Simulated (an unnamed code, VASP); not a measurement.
BaZnSbF: VASP beside the unnamed code

```xyz
8
Lattice="4.4198 0.0000 0.0000 0.0000 4.4198 0.0000 0.0000 0.0000 9.7130" Properties=species:S:1:pos:R:3 pbc="T T T"
Ba    0.0000    2.2099    3.3986
Ba    2.2099    0.0000    6.3144
Zn    2.2099    2.2099    0.0000
Zn    0.0000    0.0000    0.0000
Sb    2.2099    0.0000    1.6127
Sb    0.0000    2.2099    8.1003
F     2.2099    2.2099    4.8565
F     0.0000    0.0000    4.8565
```

Alike in both runs: functional r2SCAN; k mesh 8 × 8 × 4; occupations fermi-dirac, width 0.1 eV; no spin polarisation.

The unnamed code relaxed the structure, and its values are those at the end. VASP's run is a single point on that final structure, the one shown.

|  | VASP | unnamed code |
| --- | --- | --- |
| version | VASP 6.6.1 | unnamed code |
| potentials or method | VASP PAW PBE potentials, release 64 (Ba_sv, Zn, Sb, F) | PAW plane waves |
| plane-wave cutoff (eV) | 520 | 500 |
| valence electrons in the cell | 68 | 88 |

The unnamed code gave:

| Item | Value |
| --- | --- |
| pressure (GPa) | 1.0 |
| rms of the force components (eV/Å) | 0.002 |

Which values does VASP return?

Pressure (GPa): 1.7; rms of the force components (eV/Å): 0.030.

VASP's potentials were made for PBE, not for r2SCAN. VASP's potentials hold 68 valence electrons a cell and the unnamed code's 88, so a difference there can come from the potentials and not from the codes. The unnamed code's warnings: stress scf threshold loose.

Neither program's run includes spin-orbit coupling.

Run times:

- unnamed code: 133 s of wall time on 2 threads of an Arm Neoverse V2, started by `dft run input.yaml --threads 2 --pin off --max-ram 5632MiB --backend cpu --events-out ev --progress --plain --runs-dir out`.

Each run was timed once on a shared host, so it is rough. The unnamed code's time covers its whole relaxation, of 3 steps. The unnamed code was a development build. These times show the scale of the cost.
